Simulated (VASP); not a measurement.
# NaCl (I4/mmm) in VASP: a series of runs, part 2 of 3

VASP 6.6.1. Earlier steps stand in the parts before.

## 3. Single point, r2SCAN (epitaxial xy strain -2.0%)

POSCAR reads:

```
NaCl
1.0
    0.0000000000      2.7466448489      2.8297737235
    2.7466448489      0.0000000000      2.8297737235
    2.7466448489      2.7466448489      0.0000000000
Na Cl
1 1
Direct
    0.0000000000      0.0000000000      0.0000000000
    0.5000000000      0.5000000000      0.5000000000
```

INCAR.step1 reads:

```
PREC     = Accurate       # precision mode
ENCUT    = 520            # plane-wave cutoff, eV
ISMEAR   = 0              # smearing method
SIGMA    = 0.01           # smearing width, eV
LREAL    = False          # projectors in reciprocal space
LASPH    = True           # aspherical terms in the spheres
NELM     = 100            # most SCF steps
NBANDS   = 14             # bands
GGA      = PE             # functional
ALGO     = Normal         # electronic algorithm
EDIFF    = 1E-4           # SCF threshold, eV
LWAVE    = True           # write WAVECAR
LCHARG   = False          # write CHGCAR
```

INCAR.step2 reads:

```
PREC     = Accurate       # precision mode
ENCUT    = 520            # plane-wave cutoff, eV
EDIFF    = 1E-7           # SCF threshold, eV
ISMEAR   = 0              # smearing method
SIGMA    = 0.01           # smearing width, eV
LREAL    = False          # projectors in reciprocal space
LASPH    = True           # aspherical terms in the spheres
NELM     = 100            # most SCF steps
ALGO     = Normal         # electronic algorithm
ISIF     = 2              # what is computed and relaxed
LWAVE    = False          # write WAVECAR
LCHARG   = True           # write CHGCAR
METAGGA  = R2SCAN         # meta-GGA
LMIXTAU  = True         
LELF     = True           # ELF
LVHAR    = True         
NBANDS   = 14             # bands
ISTART   = 1
```

KPOINTS reads:

```
regular mesh
0
Gamma
  8 8 8
```

Potentials or basis: VASP PAW PBE potentials, release 64 (Na_pv, Cl).

Started as:

```console
$ cat potpaw_PBE.64/Na_pv/POTCAR potpaw_PBE.64/Cl/POTCAR > POTCAR
$ cp INCAR.step1 INCAR
$ mpirun -np 1 vasp_std > vasp.out
$ cp INCAR.step2 INCAR
$ mpirun -np 1 vasp_std > vasp.out
```

OUTCAR:

```text
PREC = Accurate
   ENCUT = 520
   EDIFF = 1E-7
   ISMEAR = 0
   LREAL = False
   LASPH = True
   NELM = 100
   ISIF = 2
   METAGGA = R2SCAN
   ISTART = 1

 ion  position               nearest neighbor table
   1  0.000  0.000  0.000-
   2  0.500  0.500  0.500-

  LATTYP: Found a body centered tetragonal cell.
 ALAT       =     3.8843423963
 C/A-ratio  =     1.4570155948

  Lattice vectors:

 A1 = (  -2.7466448489,   0.0000000000,   2.8297737235)
 A2 = (   2.7466448489,   0.0000000000,   2.8297737235)
 A3 = (   0.0000000000,   2.7466448489,  -2.8297737235)

Analysis of symmetry for initial positions (statically):
=====================================================================
 Subroutine PRICEL returns:
 Original cell was already a primitive cell.

 Routine SETGRP: Setting up the symmetry group for a
 body centered tetragonal supercell.

 Subroutine GETGRP returns: Found 16 space group operations
 (whereof 16 operations were pure point group operations)
 out of a pool of 16 trial point group operations.

The static configuration has the point symmetry D_4h.

Analysis of symmetry for dynamics (positions and initial velocities):
=====================================================================
 Subroutine PRICEL returns:
 Original cell was already a primitive cell.

 Routine SETGRP: Setting up the symmetry group for a
 body centered tetragonal supercell.

 Subroutine GETGRP returns: Found 16 space group operations
 (whereof 16 operations were pure point group operations)
 out of a pool of 16 trial point group operations.

The dynamic configuration has the point symmetry D_4h.

 Subroutine INISYM returns: Found 16 space group operations
 (whereof 16 operations are pure point group operations),
 and found     1 'primitive' translations

[... 121 lines left out ...]
   AEXX    =    0.0000 exact exchange contribution
   IVDW    =     0    specifies the selected vdW correction
   LEPSILON=     F    determine dielectric tensor
   LRPA    =     F    only Hartree local field effects (RPA)
 non-spin polarized calculation
 Gauss-broadening in eV      SIGMA  =   0.01
  energy-cutoff  :      520.00
  volume of cell :       42.70
 maximum number of plane-waves:      1179
 NGX is ok and might be reduce to    30

 number of electron      14.0000011 magnetization

 Free energy of the ion-electron system (eV)
  ---------------------------------------------------
  ext. energy  EPLUGINS =         0.00000000
  ---------------------------------------------------
  free energy    TOTEN  =       -13.78331450 eV

  energy without entropy =      -13.78331450  energy(sigma->0) =      -13.78331450

 E-fermi :  -0.7121     XC(G=0):  -8.8750

 val. band max:       -0.8614692264   @ k =   0.0000   0.0000   0.0000
 cond. band min:       5.2594657777   @ k =   0.0000   0.0000   0.0000
 fundamental gap:      6.1209350041
 Fermi energy:        -0.7120708399

 k-point     1 :       0.0000    0.0000    0.0000
  band No.  band energies     occupation
      1     -22.3046      2.00000
      2     -22.3018      2.00000
      3     -22.3015      2.00000
      4     -14.2127      2.00000
      5      -0.8770      2.00000
      6      -0.8770      2.00000
      7      -0.8615      2.00000
      8       5.2595      0.00000
      9      10.7823      0.00000
     10      11.0150      0.00000
     11      11.0150      0.00000
     12      13.0576      0.00000
     13      13.4362      0.00000
     14      14.9557      0.00000
[... 377 lines left out ...]
      1     -22.3287      2.00000
      2     -22.3076      2.00000
      3     -22.3047      2.00000
      4     -13.8938      2.00000
      5      -2.4892      2.00000
      6      -1.2400      2.00000
      7      -1.2122      2.00000
      8       7.4659      0.00000
      9       9.7787      0.00000
     10      10.8072      0.00000
     11      11.5478      0.00000
     12      13.7251      0.00000
     13      15.0558      0.00000
     14      16.8830      0.00000

 [... further k-points ...]

------------------------ aborting loop because EDIFF is reached ----------------------------------------

  FORCE on cell =-STRESS in cart. coord.  units (eV):
  Direction    XX          YY          ZZ          XY          YZ          ZX
  --------------------------------------------------------------------------------------
  -------------------------------------------------------------------------------------
  Total        0.3487595      0.3487595     -0.0667356      0.0000000      0.0000000     -0.0000000
  in kB       13.0872939     13.0872939     -2.5042728      0.0000000      0.0000000     -0.0000000
  external PRESSURE =       7.8901050 kB  Pullay stress =       0.0000000 kB

 VOLUME and BASIS-vectors are now :
 -----------------------------------------------------------------------------
  energy-cutoff  :      520.00
  volume of cell :       42.70
      direct lattice vectors                 reciprocal lattice vectors
     0.000000000  2.746644849  2.829773723    -0.182040281  0.182040281  0.176692573
     2.746644849  0.000000000  2.829773723     0.182040281 -0.182040281  0.176692573
     2.746644849  2.746644849  0.000000000     0.182040281  0.182040281 -0.176692573

 POSITION                                       TOTAL-FORCE (eV/Angst)
 -----------------------------------------------------------------------------------
      0.00000      0.00000      0.00000         0.000000      0.000000      0.000000
      2.74664      2.74664      2.82977         0.000000      0.000000     -0.000000
 -----------------------------------------------------------------------------------
    total drift:                               -0.000000      0.000000      0.000000

  FREE ENERGIE OF THE ION-ELECTRON SYSTEM (eV)
  ---------------------------------------------------
  free  energy   TOTEN  =       -13.7833145042 eV

  energy  without entropy=      -13.7833145042  energy(sigma->0) =      -13.78331450
```

OUTCAR.step1:

```text
PREC = Accurate
   ENCUT = 520
   ISMEAR = 0
   LREAL = False
   LASPH = True
[... 631 lines left out ...]
      0.00000      0.00000      0.00000         0.000000      0.000000      0.000000
      2.74664      2.74664      2.82977         0.000000      0.000000     -0.000000
 -----------------------------------------------------------------------------------
    total drift:                               -0.000000      0.000000      0.000000

  FREE ENERGIE OF THE ION-ELECTRON SYSTEM (eV)
  ---------------------------------------------------
  free  energy   TOTEN  =        -6.7505217673 eV

  energy  without entropy=       -6.7505217673  energy(sigma->0) =       -6.75052177
```

OSZICAR.step1:

```text
N       E                     dE             d eps       ncg     rms          rms(c)
DAV:   1     0.991683432867E+02    0.99168E+02   -0.70287E+03  1658   0.103E+03
DAV:   2     0.113372215771E+01   -0.98035E+02   -0.90132E+02  1824   0.269E+02
DAV:   3    -0.681521657257E+01   -0.79489E+01   -0.79046E+01  2120   0.712E+01
DAV:   4    -0.693851006446E+01   -0.12329E+00   -0.12323E+00  1952   0.956E+00
DAV:   5    -0.694116095490E+01   -0.26509E-02   -0.26507E-02  2188   0.142E+00    0.217E+00
DAV:   6    -0.675678741895E+01    0.18437E+00   -0.29996E-01  2040   0.329E+00    0.163E+00
DAV:   7    -0.674521582280E+01    0.11572E-01   -0.80860E-02  2242   0.168E+00    0.111E+00
DAV:   8    -0.675054454132E+01   -0.53287E-02   -0.94332E-03  1850   0.855E-01    0.306E-01
DAV:   9    -0.675042186974E+01    0.12267E-03   -0.21655E-04  2108   0.116E-01    0.158E-01
DAV:  10    -0.675052176726E+01   -0.99898E-04   -0.26804E-04  1910   0.138E-01
   1 F= -.67505218E+01 E0= -.67505218E+01  d E =-.499415E-51
```

Run time: 96 s. Hardware: 1 thread of AMD EPYC 9R45 (Zen 5), shared host; peak memory 0.15 GiB.

What came out:

- Free energy: -13.7833 eV
- Pressure: 0.8 GPa
- Band gap on the k mesh: 6.12 eV

Caveat: the cell differs from its parent crystal (epitaxial xy strain -2.0%); the PAW data sets were made with another functional, which shifts forces and pressure a little.

## 4. Single point, r2SCAN (epitaxial xy strain -1.0%)

POSCAR reads:

```
NaCl
1.0
    0.0000000000      2.7746718371      2.8167123195
    2.7746718371      0.0000000000      2.8167123195
    2.7746718371      2.7746718371      0.0000000000
Na Cl
1 1
Direct
    0.0000000000      0.0000000000      0.0000000000
    0.5000000000      0.5000000000      0.5000000000
```

Changes to INCAR.step1 since step 3:

```diff
@@ -6,3 +6,3 @@
 LASPH    = True           # aspherical terms in the spheres
-NELM     = 100            # most SCF steps
+NELM     = 60             # most SCF steps
 NBANDS   = 14             # bands
```

Changes to INCAR.step2 since step 3:

```diff
@@ -2,3 +2,3 @@
 ENCUT    = 520            # plane-wave cutoff, eV
-EDIFF    = 1E-7           # SCF threshold, eV
+EDIFF    = 1E-6           # SCF threshold, eV
 ISMEAR   = 0              # smearing method
@@ -7,3 +7,3 @@
 LASPH    = True           # aspherical terms in the spheres
-NELM     = 100            # most SCF steps
+NELM     = 60             # most SCF steps
 ALGO     = Normal         # electronic algorithm
```

KPOINTS reads:

```
Automatic mesh
0
Gamma
  8 8 8
```

Started as:

```console
$ cat potpaw_PBE.64/Na_pv/POTCAR potpaw_PBE.64/Cl/POTCAR > POTCAR
$ cp INCAR.step1 INCAR
$ mpirun -np 1 vasp_std > vasp.out
$ cp INCAR.step2 INCAR
$ mpirun -np 1 vasp_std > vasp.out
```

It took 80 s on 1 thread of AMD EPYC 9R45 (Zen 5), shared host; peak memory 0.15 GiB.

The run converged. Its results:

* Free energy: -13.7887 eV
* Pressure: 0.3 GPa
* Band gap on the k mesh: 6.06 eV

Stress tensor (GPa, compression positive):
```
 0.57  0.00  0.00
 0.00  0.57  0.00
 0.00  0.00 -0.20
```

Levels at points of the mesh, in eV from the valence-band top:
```csv
k point,band 3,band 4,band 5,band 6,band 7,band 8,band 9,band 10,band 11,band 12
"(0.00, 0.00, 0.00)",-21.46,-13.31,-0.01,-0.01,0.00,6.06,11.71,11.82,11.82,13.98
"(0.50, 0.00, 0.00)",-21.47,-12.93,-2.03,-0.31,-0.29,8.00,11.77,11.89,11.92,16.21
"(0.50, 0.50, 0.00)",-21.47,-12.89,-1.79,-0.62,-0.62,8.54,8.62,12.36,16.16,16.29
"(0.50, 0.00, 0.50)",-21.47,-12.87,-1.78,-0.68,-0.63,8.53,8.56,12.51,16.08,16.17
```

Caveat: the cell differs from its parent crystal (epitaxial xy strain -1.0%); the PAW data sets were made with another functional, which shifts forces and pressure a little.

## 5. Single point, r2SCAN (epitaxial xy strain +1.0%)

POSCAR reads:

```
NaCl
1.0
    0.0000000000      2.8307258136      2.7936053439
    2.8307258136      0.0000000000      2.7936053439
    2.8307258136      2.8307258136      0.0000000000
Na Cl
1 1
Direct
    0.0000000000      0.0000000000      0.0000000000
    0.5000000000      0.5000000000      0.5000000000
```

INCAR.step1 reads:

```
ALGO = Normal
EDIFF = 1E-4
ENCUT = 520
GGA = PE
ISMEAR = 0
LASPH = True
LCHARG = False
LREAL = False
LWAVE = True
NBANDS = 14
NELM = 80
PREC = Accurate
SIGMA = 0.01
```

INCAR.step2 reads:

```
ALGO = Normal
EDIFF = 1E-6
ENCUT = 520
ISIF = 2
ISMEAR = 0
ISTART = 1
LASPH = True
LCHARG = True
LELF = True
LMIXTAU = True
LREAL = False
LVHAR = True
LWAVE = False
METAGGA = R2SCAN
NBANDS = 14
NELM = 80
PREC = Accurate
SIGMA = 0.01
```

KPOINTS reads:

```
k-points
0
Gamma
  8 8 8
```

Started as:

```console
$ cat potpaw_PBE.64/Na_pv/POTCAR potpaw_PBE.64/Cl/POTCAR > POTCAR
$ cp INCAR.step1 INCAR
$ mpirun -np 1 vasp_std > vasp.out
$ cp INCAR.step2 INCAR
$ mpirun -np 1 vasp_std > vasp.out
```

Run time: 80 s. Hardware: 1 thread of AMD EPYC 9R45 (Zen 5), shared host; peak memory 0.15 GiB.

It converged, with:

| Property | Result |
| --- | --- |
| Free energy | -13.7876 eV |
| Pressure | -0.6 GPa |
| Band gap on the k mesh | 5.93 eV |

Stress tensor (GPa, compression positive):
```
-0.81  0.00  0.00
 0.00 -0.81  0.00
 0.00  0.00 -0.21
```

Levels at points of the mesh, in eV from the valence-band top:
```tsv
k point	band 4	band 5	band 6	band 7	band 8	band 9	band 10	band 11
(0.00, 0.00, 0.00)	-13.23	-0.01	0.00	0.00	5.93	11.73	11.73	11.83
(0.50, 0.00, 0.00)	-12.89	-1.93	-0.29	-0.27	7.94	11.63	11.70	11.84
(0.50, 0.50, 0.00)	-12.83	-1.68	-0.63	-0.63	8.44	8.57	12.30	15.87
(0.50, 0.00, 0.50)	-12.84	-1.69	-0.62	-0.58	8.45	8.63	12.18	15.86
```

Caveat: the cell differs from its parent crystal (epitaxial xy strain +1.0%); the PAW data sets were made with another functional, which shifts forces and pressure a little. A k mesh can miss the band edges.

(Part 2 of 3 ends here.)
